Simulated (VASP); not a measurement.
# LiPb in VASP: further runs, part 2 of 2

VASP 6.6.1.

### 4 Single point, LDA

This run uses another cell than the first one, of 20.70 Å³/atom.

Input file INCAR:

```
SYSTEM = LiPb
PREC = Accurate
ENCUT = 520
EDIFF = 1E-6
ISMEAR = -1
SIGMA = 0.1
LREAL = .False.
LASPH = .True.
NELM = 80
ALGO = Normal
ISIF = 2
LWAVE = .False.
LCHARG = .False.
NBANDS = 16
```

Input file KPOINTS:

```
regular mesh
0
Gamma
  9 9 9
  0 0 0
```

Input file POSCAR:

```
LiPb
1.0
    2.4456038849      1.4119700629      1.9977280233
   -2.4456038849      1.4119700629      1.9977280233
    0.0000000000     -2.8239401209      1.9977280267
Li Pb
1 1
Direct
    0.5000000000      0.5000000000      0.5000000000
    0.0000000000      0.0000000000      0.0000000000
```

The run is started by

```
$ cat potpaw_LDA.64/Li_sv/POTCAR potpaw_LDA.64/Pb_d/POTCAR > POTCAR
$ mpirun -np 1 vasp_std > vasp.out
```

It took 29 s on 1 thread of Intel Xeon Platinum 8259CL at 2.50GHz (Skylake/Cascade Lake), shared host; peak memory 0.18 GiB.

The run converged. Its results:

```
Free energy            : -6.9690 eV
Band gap on the k mesh : zero (an odd number of electrons rules out a gap without spin polarisation)
```

Levels at points of the mesh, in eV from the Fermi level:
```csv
k point,band 6,band 7,band 8,band 9,band 10,band 11,band 12,band 13
"(0.00, 0.00, 0.00)",-16.69,-10.94,2.24,2.24,2.24,6.07,6.66,6.66
```

Caveat: the cutoff is under 1.25 times the usual one of these potentials, so pressure, stress and relaxed cells hold a basis-set (Pulay) error; spin-orbit coupling is left out, which moves the levels of the heavy elements.

### 5 Relaxation of cell and atoms, LDA

This run uses another cell than the first one, of 22.21 Å³/atom.

Input file INCAR:

```
PREC = Accurate
ENCUT = 600
EDIFF = 1E-6
ISMEAR = -1
SIGMA = 0.1
LREAL = F
LASPH = T
NELM = 100
ALGO = Normal
ISIF = 3
LWAVE = F
LCHARG = F
GGA = CA
IBRION = 2
NSW = 80
EDIFFG = -0.01
```

Input file KPOINTS:

```
regular mesh
0
Gamma
  9 9 9
```

Input file POSCAR:

```
LiPb
1.0
    2.4935000000      1.4396229000      2.0626666700
   -2.4935000000      1.4396229000      2.0626666700
    0.0000000000     -2.8792457900      2.0626666700
Li Pb
1 1
Direct
    0.5000000000      0.5000000000      0.5000000000
    0.0000000000      0.0000000000      0.0000000000
```

The run is started by

```
$ cat potpaw_LDA.64/Li_sv/POTCAR potpaw_LDA.64/Pb_d/POTCAR > POTCAR
$ mpirun -np 1 vasp_std > vasp.out
```

Run time: 2.5 min. Hardware: 1 thread of Intel Xeon Platinum 8259CL at 2.50GHz (Skylake/Cascade Lake), shared host; peak memory 0.19 GiB.

The run converged. Its results:

| Property | Result |
| --- | --- |
| Free energy | -6.9702 eV |
| Relaxed volume | 20.70 Å³/atom |
| Relaxed cell | a = 3.459 Å, b = 3.459 Å, c = 3.459 Å, α = 90.03°, β = 90.03°, γ = 90.03° |
| Space group after relaxing (to 0.1 Å) | Pm-3m (No. 221) |
| Energy gained by relaxing | 12.4 meV/atom |
| Ionic steps | 11 |
| Pressure after relaxing | 0.0 GPa |
| Band gap on the k mesh | zero (an odd number of electrons rules out a gap without spin polarisation) |

The path:
```
step  energy change (eV)  largest force (eV/Å)  pressure (GPa)  volume (Å³)
   1              0.0000                0.0000           -2.37        44.43
   2             -0.0219                0.0000           -0.87        42.35
   3             -0.0245                0.0000           -0.08        41.49
   4             -0.0246                0.0000            0.00        41.39
   5             -0.0246                0.0000            0.00        41.33
   6             -0.0245                0.0000            0.17        41.21
   7             -0.0247                0.0000            0.07        41.36
   8             -0.0247                0.0000           -0.18        41.54
   9             -0.0247                0.0000           -0.09        41.46
  10             -0.0248                0.0000           -0.06        41.44
  11             -0.0248                0.0000           -0.03        41.40
```

Final structure:
```
Li Pb
1.0
     2.44685    1.41269    1.99609
    -2.44685    1.41269    1.99609
     0.00000   -2.82538    1.99609
Li Pb
1 1
Cartesian
  0.0000 0.0000 2.9941
  0.0000 0.0000 0.0000
```

Levels at points of the mesh, in eV from the Fermi level:
| k point | band 6 | band 7 | band 8 | band 9 | band 10 | band 11 | band 12 |
| --- | --- | --- | --- | --- | --- | --- | --- |
| (0.00, 0.00, 0.00) | -16.69 | -10.94 | 2.23 | 2.24 | 2.24 | 6.06 | 6.66 |

Caveat: the cutoff is under 1.25 times the usual one of these potentials, so pressure, stress and relaxed cells hold a basis-set (Pulay) error; spin-orbit coupling is left out, which moves the levels of the heavy elements. LDA usually gives volumes a few per cent too small.

### 6 Relaxation of cell and atoms, LDA, target pressure 10 GPa, at which the enthalpy is minimised

This run uses another cell than the first one, of 22.21 Å³/atom.

Input file INCAR:

```
SYSTEM = LiPb
  PREC = Accurate
  ENCUT = 600
  EDIFF = 1E-6
  ISMEAR = -1
  SIGMA = 0.1
  LREAL = .False.
  LASPH = .True.
  NELM = 60
  ALGO = Normal
  ISIF = 3
  LWAVE = .False.
  LCHARG = .False.
  GGA = CA
  IBRION = 2
  NSW = 80
  EDIFFG = -0.01
  PSTRESS = 100.0
```

Input file KPOINTS:

```
regular mesh
0
Gamma
  9 9 9
  0 0 0
```

POSCAR is that of step 5.

Potentials or basis: VASP PAW LDA potentials, release 64 (Li_sv, Pb_d).

The run is started by

```
$ cat potpaw_LDA.64/Li_sv/POTCAR potpaw_LDA.64/Pb_d/POTCAR > POTCAR
$ mpirun -np 1 vasp_std > vasp.out
```

OUTCAR:

```text
SYSTEM = LiPb
   PREC = Accurate
   ENCUT = 600
   EDIFF = 1E-6
   ISMEAR = -1
   LREAL = .False.
   LASPH = .True.
   NELM = 60
   ISIF = 3
   GGA = CA
   IBRION = 2
   NSW = 80
   EDIFFG = -0.01
   PSTRESS = 100.0

 ion  position               nearest neighbor table
   1  0.500  0.500  0.500-   2 3.06   2 3.06   2 3.06   2 3.06   2 3.06   2 3.06   2 3.09   2 3.09

   2  0.000  0.000  0.000-   1 3.06   1 3.06   1 3.06   1 3.06   1 3.06   1 3.06   1 3.09   1 3.09

  LATTYP: Found a trigonal (rhomboedric) cell.
 ALAT       =     3.5418427564
 COS(alpha) =     0.0087340513

  Lattice vectors:

 A1 = (   2.4935000000,   1.4396229000,   2.0626666700)
 A2 = (  -2.4935000000,   1.4396229000,   2.0626666700)
 A3 = (   0.0000000000,  -2.8792457900,   2.0626666700)

Analysis of symmetry for initial positions (statically):
=====================================================================
 Subroutine PRICEL returns:
 Original cell was already a primitive cell.

 Routine SETGRP: Setting up the symmetry group for a
 trigonal (rhombohedral) supercell.

 Subroutine GETGRP returns: Found 12 space group operations
 (whereof 12 operations were pure point group operations)
 out of a pool of 12 trial point group operations.

The static configuration has the point symmetry D_3d.

Analysis of symmetry for dynamics (positions and initial velocities):
=====================================================================
 Subroutine PRICEL returns:
 Original cell was already a primitive cell.

 Routine SETGRP: Setting up the symmetry group for a
 trigonal (rhombohedral) supercell.

 Subroutine GETGRP returns: Found 12 space group operations
 (whereof 12 operations were pure point group operations)
 out of a pool of 12 trial point group operations.

The dynamic configuration has the point symmetry D_3d.

 Subroutine INISYM returns: Found 12 space group operations
 (whereof 12 operations are pure point group operations),
 and found     1 'primitive' translations

----------------------------------------------------------------------------------------

                                     Primitive cell

  volume of cell :      44.4261

  direct lattice vectors                    reciprocal lattice vectors
     2.493500000  1.439622900  2.062666670     0.200521356  0.115771059  0.161603102
    -2.493500000  1.439622900  2.062666670    -0.200521356  0.115771059  0.161603102
     0.000000000 -2.879245790  2.062666670     0.000000000 -0.231542117  0.161603103

  length of vectors
     3.541842760  3.541842760  3.541842756     0.282360257  0.282360257  0.282360257

  position of ions in fractional coordinates (direct lattice)
     0.500000000  0.500000000  0.500000000
     0.000000000  0.000000000  0.000000000

  ion indices of the primitive-cell ions
   primitive index   ion index
                 1           1
                 2           2

----------------------------------------------------------------------------------------

 KPOINTS: regular mesh

Automatic generation of k-mesh.
 Grid dimensions read from file:
 generate k-points for:    9    9    9

 Generating k-lattice:

  Cartesian coordinates                     Fractional coordinates (reciprocal lattice)
     0.022280151  0.012863451  0.017955900     0.111111111  0.000000000  0.000000000
    -0.022280151  0.012863451  0.017955900     0.000000000  0.111111111  0.000000000
     0.000000000 -0.025726902  0.017955900     0.000000000  0.000000000  0.111111111

  Length of vectors
     0.031373362  0.031373362  0.031373362

  Shift w.r.t. Gamma in fractional coordinates (k-lattice)
     0.000000000  0.000000000  0.000000000

 Subroutine IBZKPT returns following result:
 ===========================================

 Found     85 irreducible k-points:

 Following reciprocal coordinates:
            Coordinates               Weight
  0.000000  0.000000  0.000000      1.000000
  0.111111 -0.000000  0.000000      6.000000
  0.222222  0.000000  0.000000      6.000000
  0.333333 -0.000000 -0.000000      6.000000
  0.444444  0.000000  0.000000      6.000000
  0.111111  0.111111  0.000000      6.000000
[... 16 lines left out ...]
 -0.333333  0.333333  0.000000      6.000000
  0.444444  0.444444  0.000000      6.000000
 [... further k-points ...]
   k-points           NKPTS =     85   k-points in BZ     NKDIM =     85   number of bands    NBANDS=     12
   number of dos      NEDOS =    301   number of ions     NIONS =      2
   total plane-waves  NPLWV =  21952
   dimension x,y,z NGX =    28 NGY =   28 NGZ =   28
   dimension x,y,z NGXF=    56 NGYF=   56 NGZF=   56
   ions per type =               1   1
   NGX,Y,Z   is equivalent  to a cutoff of  13.14, 13.14, 13.14 a.u.
   NGXF,Y,Z  is equivalent  to a cutoff of  26.29, 26.29, 26.29 a.u.
 SYSTEM =  LiPb
   PREC   = accura    normal or accurate (medium, high low for compatibility)
   ISTART =      0    job   : 0-new  1-cont  2-samecut
   ICHARG =      2    charge: 1-file 2-atom 10-const
   ISPIN  =      1    spin polarized calculation?
   LNONCOLLINEAR =      F non collinear calculations
   LSORBIT =      F    spin-orbit coupling
   LASPH  =      T    aspherical Exc in radial PAW
   ENCUT  =  600.0 eV  44.10 Ry    6.64 a.u.   7.07  7.07  7.07*2*pi/ulx,y,z
   NELM   =     60;   NELMIN=  2; NELMDL= -5     # of ELM steps
   EDIFF  = 0.1E-05   stopping-criterion for ELM
   LREAL  =      F    real-space projection
   EDIFFG = -.1E-01   stopping-criterion for IOM
   NSW    =     80    number of steps for IOM
   IBRION =      2    ionic relax: 0-MD 1-quasi-New 2-CG
   NFREE  =      1    steps in history (QN), initial steepest desc. (CG)
   ISIF   =      3    stress and relaxation
   ISYM   =      2    0-nonsym 1-usesym 2-fastsym
   POTIM  = 0.5000    time-step for ionic-motion
   TEBEG  =    0.0;   TEEND  =   0.0 temperature during run
   PSTRESS=  100.0 pullay stress
   NELECT =      17.0000    total number of electrons
   NUPDOWN=      -1.0000    fix difference up-down
   EMIN   =  10.00;   EMAX   =-10.00  energy-range for DOS
   EFERMI =   0.00;   METHOD = LEGACY
   ISMEAR =    -1;   SIGMA  =   0.10  broadening in eV -4-tet -1-fermi 0-gaus
   EFERMI_NEDOS =   21; number of points for ismear=-14 and -15
   IALGO  =     38    algorithm
   IMIX   =      4    mixing-type and parameters
     AMIX     =   0.40;   BMIX     =  1.00
     AMIX_MAG =   1.60;   BMIX_MAG =  1.00
  volume/ion in A,a.u.               =      22.21       149.90
  Fermi-wavevector in a.u.,A,eV,Ry     =   1.188534  2.246004 19.219772  1.412613
  Thomas-Fermi vector in A             =   2.324662
   LORBIT       =      0    0 simple, 1 ext, 2 COOP (PROOUT), +10 PAW based schemes
   GGA     = CA    functional components
   LHFCALC =     F    Hartree Fock is set to
   AEXX    =    0.0000 exact exchange contribution
   IVDW    =     0    specifies the selected vdW correction
   LEPSILON=     F    determine dielectric tensor
   LRPA    =     F    only Hartree local field effects (RPA)
 conjugate gradient relaxation of ions
 non-spin polarized calculation
  energy-cutoff  :      600.00
  volume of cell :       44.43
 maximum number of plane-waves:      1497
   NGX = 15   NGY = 15   NGZ = 15

--------------------------------------- Ionic step        1  -------------------------------------------

 number of electron      17.0000014 magnetization

 Free energy of the ion-electron system (eV)
  ---------------------------------------------------
  ext. energy  EPLUGINS =         0.00000000
  ---------------------------------------------------
  free energy    TOTEN  =        -6.94534109 eV

  energy without entropy =       -6.92067413  energy(sigma->0) =       -6.93300761

 E-fermi :   5.3725     XC(G=0):  -9.6801

 val. band max:        5.3715244851   @ k =   0.2222   0.2222   0.2222
 cond. band min:       5.3932680427   @ k =   0.3333   0.2222  -0.0000
 fundamental gap:      0.0217435576
 Fermi energy:         5.3725411697

 k-point     1 :       0.0000    0.0000    0.0000
  band No.  band energies     occupation
      1     -40.3648      2.00000
      2     -11.5122      2.00000
      3     -11.5122      2.00000
      4     -11.2683      2.00000
      5     -11.2683      2.00000
      6     -11.2662      2.00000
      7      -5.1649      2.00000
      8       7.5273      0.00000
      9       7.5273      0.00000
     10       7.6218      0.00000
     11      10.8121      0.00000
     12      11.8575      0.00000
[... 570 lines left out ...]
  enthalpy is  TOTEN    =        -4.6176311661 eV   P V=        2.1891475184

--------------------------------------- Ionic step        7  -------------------------------------------

 number of electron      17.0000005 magnetization

 Free energy of the ion-electron system (eV)
  ---------------------------------------------------
  ext. energy  EPLUGINS =         0.00000000
  ---------------------------------------------------
  free energy    TOTEN  =        -6.79734747 eV

  energy without entropy =       -6.77828214  energy(sigma->0) =       -6.78781480

 E-fermi :   7.9576     XC(G=0): -10.7592

 val. band max:        7.8375712015   @ k =   0.4444   0.3333   0.3333
 cond. band min:       7.9936948989   @ k =  -0.3333   0.2222   0.0000
 fundamental gap:      0.1561236975
 Fermi energy:         7.9576315123

 k-point     1 :       0.0000    0.0000    0.0000
  band No.  band energies     occupation
      1     -37.8930      2.00000
      2      -9.4539      2.00000
      3      -9.4539      2.00000
      4      -8.9392      2.00000
      5      -8.9392      2.00000
      6      -8.9392      2.00000
      7      -4.0980      2.00000
      8      10.2706      0.00000
      9      10.2706      0.00000
     10      10.2723      0.00000
     11      15.0909      0.00000
     12      15.0909      0.00000
[... 374 lines left out ...]
  FREE ENERGIE OF THE ION-ELECTRON SYSTEM (eV)
  ---------------------------------------------------
  free  energy   TOTEN  =        -6.7973474692 eV

  energy  without entropy=       -6.7782821369  energy(sigma->0) =       -6.78781480

  enthalpy is  TOTEN    =        -4.6177609270 eV   P V=        2.1795865422

 reached required accuracy - stopping structural energy minimisation
```

OSZICAR:

```text
N       E                     dE             d eps       ncg     rms          rms(c)
DAV:   1     0.138292972005E+03    0.13829E+03   -0.88763E+03  2040   0.168E+03
[... 53 lines left out ...]
   6 F= -.46176312E+01 E0= -.46080567E+01  d E =-.459888E-03
       N       E                     dE             d eps       ncg     rms          rms(c)
DAV:   1    -0.680080248862E+01    0.59759E-02   -0.99674E-02  2420   0.681E+00    0.310E-01
DAV:   2    -0.679777235782E+01    0.30301E-02   -0.64177E-03  2588   0.178E+00    0.115E-01
DAV:   3    -0.679735279144E+01    0.41957E-03   -0.16658E-03  2584   0.839E-01    0.206E-02
DAV:   4    -0.679734693552E+01    0.58559E-05   -0.59903E-05  2548   0.916E-02    0.557E-03
DAV:   5    -0.679734746917E+01   -0.53365E-06   -0.81783E-06  2856   0.459E-02
   7 F= -.46177609E+01 E0= -.46082283E+01  d E =-.129761E-03
```

Wall time 1.9 min (1 thread of Intel Xeon Platinum 8259CL at 2.50GHz (Skylake/Cascade Lake), shared host); peak memory 0.19 GiB.

Results:

* Free energy: -6.7973 eV
* Relaxed volume: 17.46 Å³/atom
* Relaxed cell: a = 3.269 Å, b = 3.269 Å, c = 3.269 Å, α = 89.99°, β = 89.99°, γ = 89.99°
* Space group after relaxing (to 0.1 Å): Pm-3m (No. 221)
* Energy change on relaxing (the run minimises the enthalpy): +74.0 meV/atom
* Ionic steps: 7
* Pressure after relaxing: 10.0 GPa
* Band gap on the k mesh: zero (an odd number of electrons rules out a gap without spin polarisation)

The path:
| step | energy change (eV) | largest force (eV/Å) | pressure (GPa) | volume (Å³) |
| --- | --- | --- | --- | --- |
| 1 | 0.0000 | 0.0000 | -2.37 | 44.43 |
| 2 | 0.1912 | 0.0000 | 11.62 | 34.29 |
| 3 | 0.1485 | 0.0000 | 10.06 | 34.92 |
| 4 | 0.1377 | 0.0000 | 9.64 | 35.09 |
| 5 | 0.1378 | 0.0000 | 9.64 | 35.09 |
| 6 | 0.1386 | 0.0000 | 9.66 | 35.07 |
| 7 | 0.1480 | 0.0000 | 10.01 | 34.92 |

Final structure:
```
Li Pb
1.0
     2.31108    1.33430    1.88740
    -2.31108    1.33430    1.88740
     0.00000   -2.66861    1.88740
Li Pb
1 1
Direct
  0.50000 0.50000 0.50000
  0.00000 0.00000 0.00000
```

Levels at points of the mesh, in eV from the Fermi level:
```tsv
k point	band 7	band 8	band 9	band 10	band 11	band 12
(0.00, 0.00, 0.00)	-12.06	2.31	2.31	2.31	7.13	7.13
```

Caveat: the cutoff is under 1.25 times the usual one of these potentials, so pressure, stress and relaxed cells hold a basis-set (Pulay) error; the cell is relaxed towards a set pressure, so the run minimises the enthalpy, not the energy; the volume moved by over 15 % at a fixed basis, so the end points are rough; spin-orbit coupling is left out, which moves the levels of the heavy elements. Zero-point motion and thermal expansion aren't in these numbers.

### 7 The runs side by side

| task | cell | cutoff (eV) | gap on the mesh (eV) | pressure (GPa) |
| --- | --- | --- | --- | --- |
| single point | a = 3.161 Å, 2 atoms | 520 | none | - |
| single point | a = 3.268 Å, 2 atoms | 520 | none | - |
| single point | a = 3.459 Å, 2 atoms | 520 | none | - |
| relaxation of cell and atoms | relaxed from a = 3.542 Å, angles 89.5°, 2 atoms | 600 | none | 0.0 |
| relaxation of cell and atoms | relaxed to 10 GPa from a = 3.542 Å, angles 89.5°, 2 atoms | 600 | none | 10.0 |

Alike in all rows: level LDA; potentials or basis VASP PAW LDA potentials, release 64 (Li_sv, Pb_d); no spin polarisation; k mesh 9 × 9 × 9; smearing fermi-dirac 0.1 eV.

Caveats: the cutoff is under 1.25 times the usual one of these potentials, so pressure, stress and relaxed cells hold a basis-set (Pulay) error; spin-orbit coupling is left out, which moves the levels of the heavy elements; the cell is relaxed towards a set pressure, so the run minimises the enthalpy, not the energy (at least some runs); the volume moved by over 15 % at a fixed basis, so the end points are rough (at least some runs).

Total energies depend on the potentials used, so only differences within one code and one set of settings carry meaning.

The gap in the log of VASP goes by the Fermi energy; the results here count the filled bands.